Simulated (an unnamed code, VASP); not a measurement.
BAs in VASP and in the unnamed code

```
B As
1.0
     0.00000    2.42062    2.42062
     2.42062    0.00000    2.42062
     2.42062    2.42062    0.00000
B As
1 1
Direct
  0.00000 0.00000 0.00000
  0.75000 0.75000 0.75000
```

Alike in both runs: functional RPBE; k mesh 6 × 6 × 6; no spin polarisation.

The unnamed code relaxed the structure, and its values are those at the end. VASP's run is a single point on that final structure, the one shown.

|  | VASP | unnamed code |
| --- | --- | --- |
| version | VASP 6.6.1 | unnamed code |
| potentials or method | VASP PAW PBE potentials, release 64 (B, As), cutoff 500 eV | plane waves, PAW |
| occupations | gaussian, width 0.01 eV | fixed |
| valence electrons in the cell | 8 | 18 |

VASP gave:

* pressure (GPa): 0.5

Task: Estimate the unnamed code's values.

Result: Pressure (GPa): 0.0.

VASP's potentials were made for PBE, not for RPBE. VASP's potentials hold 8 valence electrons a cell and the unnamed code's 18, so a difference there can come from the potentials and not from the codes.
